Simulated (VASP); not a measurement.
Input of a VASP 6.6.1 run:

POSCAR

```
MgS
1.0
    0.0000000000      2.6015179369      2.6015179369
    2.6015179369      0.0000000000      2.6015179369
    2.6015179369      2.6015179369      0.0000000000
Mg S
1 1
Direct
    0.0000000000      0.0000000000      0.0000000000
    0.5000000000      0.5000000000      0.5000000000
```

INCAR.step1

```
SYSTEM = MgS
PREC = Accurate
ENCUT = 500
EDIFF = 1E-8
ISMEAR = 0
SIGMA = 0.01
LREAL = .False.
LASPH = .True.
NELM = 80
ALGO = Normal
LWAVE = .True.
LCHARG = .False.
GGA = PE
```

File INCAR.step2:

```
SYSTEM = MgS
PREC = Accurate
ENCUT = 500
EDIFF = 1E-8
ISMEAR = 0
SIGMA = 0.01
LREAL = .False.
LASPH = .True.
NELM = 1
ALGO = Exact
LWAVE = .True.
LCHARG = .False.
GGA = PE
NBANDS = 34
LOPTICS = .True.
ISTART = 1
```

Contents of INCAR.step3:

```
SYSTEM = MgS
PREC = Accurate
ENCUT = 500
EDIFF = 1E-8
ISMEAR = 0
SIGMA = 0.01
LREAL = .False.
LASPH = .True.
ALGO = EVGW0
LWAVE = .False.
LCHARG = .False.
GGA = PE
NELMGW = 1
NBANDS = 34
ENCUTGW = 60.0
NOMEGA = 48
PRECFOCK = Fast
ISTART = 1
NBANDSGW = 12
```

Contents of KPOINTS:

```
Automatic mesh
0
Gamma
  4 4 4
  0 0 0
```

Potentials or basis: VASP PAW PBE potentials, release 64 (Mg_GW, S_GW).

Run with:

```bash
$ cat potpaw_PBE.64/Mg_GW/POTCAR potpaw_PBE.64/S_GW/POTCAR > POTCAR
$ cp INCAR.step1 INCAR
$ mpirun -np 1 vasp_std > vasp.out
$ cp INCAR.step2 INCAR
$ mpirun -np 1 vasp_std > vasp.out
$ cp INCAR.step3 INCAR
$ mpirun -np 1 vasp_std > vasp.out
```

Problem. What does it give for the quasiparticle gap?

Solution. 3.99 eV.

Problem. What does it give for the least direct quasiparticle gap?

Solution. 4.95 eV.

Problem. Predict the band gap of the starting levels on the mesh.

Solution. 2.75 eV.

Problem. Estimate the least direct gap of the starting levels on the mesh.

Solution. 3.70 eV.

Caveat: the k points lie up to 0.52 Å⁻¹ apart; bands, screening cutoff and mesh are small and nothing is extrapolated, so the quasiparticle values aren't converged.

The VASP run behind this (2 atoms in its input) took 39 s of wall time on one MPI rank of Intel Xeon Platinum 8259CL (Skylake/Cascade Lake). The host was shared, so the time is rough.
